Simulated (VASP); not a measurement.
# H18SO8 in VASP: a series of runs, part 3 of 3

VASP 6.6.1. The steps go on from the part before.

## (5) Single point, LDA

INCAR

```
PREC = Accurate
ENCUT = 520
EDIFF = 1E-6
ISMEAR = -1
SIGMA = 0.05
LREAL = Auto
LASPH = True
NELM = 100
ALGO = Normal
ISIF = 2
LWAVE = False
LCHARG = False
NBANDS = 55
```

KPOINTS

```
Automatic mesh
0
Gamma
  1 1 1
```

POSCAR

```
H18SO8
1.0
    6.6943300000      0.0000000000      0.0000000000
    0.0000000000      6.6943300000      0.0000000000
    0.0000000000      0.0000000000      6.6943300000
O H S
8 18 1
Direct
    0.3335957445      0.3644726209      0.6352988275
    0.6858341313      0.2406514169     -0.0401384455
    0.3734204917      1.1456859760      0.1510382667
    0.9050345591      0.8984618326      0.2219340845
    0.1415675654      0.0784245772      0.8717974764
    0.9969332256      0.7150230120      0.8281635354
   -0.0175222913      0.4204603000      0.0809491017
    1.1148987277      0.6402134344      0.4218943494
    0.3486233873      0.3790371852      0.7741327362
    0.2644028603      0.4816314702      0.5886772836
    0.5458948095      0.2277300342      0.0327441282
    0.7189965239      0.1458846516     -0.1491859529
    0.3182095893      1.2259927431      0.2527362708
    0.2680327979      1.1373356258      0.0516705929
    0.7783004423      0.8892450776      0.2727233345
    0.9144753844      0.9579748832      0.0907185633
    0.2210676797      0.1119305442      0.7575366019
    0.0931235837     -0.0704028633      0.8711700798
    1.0542503880      0.6505654785      0.7028186540
    0.9752432282      0.6103075289      0.9297270974
   -0.1704875619      0.3530002256      0.0419011313
    0.0509535682      0.2852862049      0.0675198265
    1.0567300985      0.7775983556      0.3844895606
    1.0449738809      0.5513023708      0.3265151255
    0.6963654316     -0.2407410450      0.7085100376
    0.4348904222     -0.0925708771      0.7002493155
    0.6124735410     -0.0527461299      0.6555697135
```

Potentials or basis: VASP PAW LDA potentials, release 64 (O, H, S).

Command:

```console
$ cat potpaw_LDA.64/O/POTCAR potpaw_LDA.64/H/POTCAR potpaw_LDA.64/S/POTCAR > POTCAR
$ mpirun -np 1 vasp_gam > vasp.out
```

OUTCAR:

```text
PREC = Accurate
   ENCUT = 520
   EDIFF = 1E-6
   ISMEAR = -1
   LREAL = Auto
   LASPH = True
   NELM = 100
   ISIF = 2

 ion  position               nearest neighbor table
   1  0.334  0.364  0.635-   9 0.94  10 0.96
   2  0.686  0.241  0.960-  12 0.99  11 1.06  21 1.34
   3  0.373  0.146  0.151-  13 0.94  14 0.97
   4  0.905  0.898  0.222-  15 0.92  16 0.97
   5  0.142  0.078  0.872-  17 0.96  18 1.05
   6  0.997  0.715  0.828-  20 0.99  19 1.02
   7  0.982  0.420  0.081-  22 1.02  21 1.15
   8  0.115  0.640  0.422-  24 0.99  23 1.03
   9  0.349  0.379  0.774-   1 0.94
  10  0.264  0.482  0.589-   1 0.96
[... 292 lines left out ...]
  Total        5.7356068     -3.2538452      4.0235823      1.6285096      0.8230307     -0.0101964
  in kB       30.6315236    -17.3774529     21.4883031      8.6972017      4.3954695     -0.0544547
  external PRESSURE =      11.5807913 kB  Pullay stress =       0.0000000 kB

 VOLUME and BASIS-vectors are now :
 -----------------------------------------------------------------------------
  energy-cutoff  :      520.00
  volume of cell :      300.00
      direct lattice vectors                 reciprocal lattice vectors
     6.694330000  0.000000000  0.000000000     0.149380147  0.000000000  0.000000000
     0.000000000  6.694330000  0.000000000     0.000000000  0.149380147  0.000000000
     0.000000000  0.000000000  6.694330000     0.000000000  0.000000000  0.149380147

 POSITION                                       TOTAL-FORCE (eV/Angst)
 -----------------------------------------------------------------------------------
      2.23320      2.43990      4.25290         0.379645     -1.507217     -1.310499
      4.59120      1.61100      6.42563        -0.390932      1.190505      1.003420
      2.49980      0.97527      1.01110         1.778819     -0.174335      0.138288
      6.05860      6.01460      1.48570         3.850396     -0.070677     -0.437402
      0.94770      0.52500      5.83610        -1.336924     -1.183669      1.253634
      6.67380      4.78660      5.54400         0.447654      0.794380     -1.519580
[... 19 lines left out ...]
      2.91130      6.07463      4.68770        -2.807726     -0.817682      0.789036
      4.10010      6.34123      4.38860         3.482093     -0.781585     -1.353332
 -----------------------------------------------------------------------------------
    total drift:                               -0.006057      0.000771     -0.002728

  FREE ENERGIE OF THE ION-ELECTRON SYSTEM (eV)
  ---------------------------------------------------
  free  energy   TOTEN  =      -134.8164762487 eV

  energy  without entropy=     -134.8164762486  energy(sigma->0) =     -134.81647625
```

stdout:

```text
POSCAR found type information on POSCAR O H S
 POSCAR found :  3 types and      27 ions
 scaLAPACK will be used
 LDA part: xc-table for (Slater(with rela. corr.)+CA(PZ))
 , standard interpolation
 POSCAR, INCAR and KPOINTS ok, starting setup
 FFT: planning ... GRIDC
 FFT: planning ... GRID_SOFT
 FFT: planning ... GRID
 WAVECAR not read
 entering main loop
```

Run time: 54 s. Hardware: 1 thread of Intel Xeon 8259CL, shared host; peak memory 0.25 GiB.

What came out:

* Free energy: -134.8165 eV
* Pressure: 1.2 GPa
* Largest force: 3.876 eV/Å

Forces on the atoms (eV/Å):
```
O    0.380 -1.507 -1.310
O   -0.391  1.191  1.003
O    1.779 -0.174  0.138
O    3.850 -0.071 -0.437
O   -1.337 -1.184  1.254
O    0.448  0.794 -1.520
O   -0.692 -1.674  0.296
O   -0.317  0.995  0.793
H    0.439  0.377  2.001
H   -0.734  1.080 -0.925
H    0.970 -0.809 -0.298
H   -0.668 -0.056  0.174
H   -0.312  1.142  1.816
H   -0.977 -0.912 -1.470
H   -3.622  0.141  0.960
H   -0.540  0.235 -0.224
H    0.270  0.532 -1.304
H    0.370  0.314 -0.602
H   -0.631  0.515  0.500
H    0.419 -1.053  0.742
H    1.003  0.410 -0.011
H   -0.413  1.670 -0.213
H    0.533 -1.177 -0.178
H   -0.023 -0.292 -0.494
H   -0.477  1.112 -0.127
H   -2.808 -0.818  0.789
S    3.482 -0.782 -1.353
```

Stress tensor (GPa, compression positive):
```
 3.06  0.87 -0.01
 0.87 -1.74  0.44
-0.01  0.44  2.15
```

Caveat: the k points lie up to 0.94 Å⁻¹ apart.

## (6) The runs side by side

```csv
cell,pressure (GPa),largest force (eV/Å)
"as given, atomic positions A",-1.8,0.26
"as given, atomic positions B",-3.4,2.99
"as given, atomic positions C",-0.7,3.26
"as given, atomic positions D",1.2,3.88
```

Alike in all rows: task single point; level LDA; potentials or basis VASP PAW LDA potentials, release 64 (O, H, S); no spin polarisation; k mesh 1 × 1 × 1; cutoff (eV) 520; smearing fermi-dirac 0.05 eV.

Caveats: all runs use coarse meshes.

Absolute energies hang on the potentials; compare differences alone.
